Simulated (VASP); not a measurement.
Set up this calculation in VASP 6.6.1, as the native input.

```
Task                   : single point
Functional             : PBEsol
Potentials or basis    : VASP PAW PBE potentials, release 64 (Be, Ni, Ge_d)
Cutoff                 : 600 eV
k mesh                 : 7 × 7 × 7
Occupations            : fermi-dirac, width 0.05 eV
Spin                   : collinear spin, ferromagnetic start
Starting moments       : [0.0, 0.0, 0.0, 0.0, 1.0, 0.0] μB
Dipole correction      : no
Further INCAR settings : ALGO = Normal; EDIFF = 1e-06; NBANDS = 29
```

The structure of Be4NiGe lies in POSCAR:

```
Be4NiGe
1.0
    4.3358490000      0.0000000000      0.0000000000
    2.1679245000      3.7549553810      0.0000000000
    2.1679245000      1.2516517937      3.5402058839
Be Ni Ge
4 1 1
Direct
    0.3767360000      0.3767360000      0.3767360000
    0.8697920000      0.3767360000      0.3767360000
    0.3767360000      0.3767360000      0.8697920000
    0.3767360000      0.8697920000      0.3767360000
    0.7500000000      0.7500000000      0.7500000000
    0.0000000000      0.0000000000      0.0000000000
```

The input as run:

INCAR

```
PREC = Accurate ; ENCUT = 600
EDIFF = 1E-6 ; ISMEAR = -1
SIGMA = 0.05 ; LREAL = False
LASPH = True ; NELM = 200
ALGO = Normal ; ISIF = 2
LWAVE = False ; LCHARG = False
ISPIN = 2 ; MAGMOM = 0 0 0 0 1 0
LORBIT = 11 ; LMAXMIX = 4
GGA = PS ; NBANDS = 29
GGA_COMPAT = False
```

KPOINTS

```
Automatic mesh
0
Gamma
  7 7 7
```

Potentials or basis: VASP PAW PBE potentials, release 64 (Be, Ni, Ge_d).

Command:

```bash
$ cat potpaw_PBE.64/Be/POTCAR potpaw_PBE.64/Ni/POTCAR potpaw_PBE.64/Ge_d/POTCAR > POTCAR
$ mpirun -np 1 vasp_std > vasp.out
```

Results of the run:

The pressure is -3.9 GPa and the largest force is 0.046 eV/Å. The band gap on the k mesh is zero (filled and empty bands overlap). The net moment is 0.00 μB per cell and the valence electrons inside the program's atomic spheres are Be 1.14; Ni 9.31; Ge 12.40.

Caveat: the cell stands under tension; the moments typed at the start vanished in this run; the PAW data sets were made with another functional, which shifts forces and pressure a little.

Wall time 2 min on 1 thread of Intel Xeon 8259CL, on a shared host, peak memory 0.28 GiB.
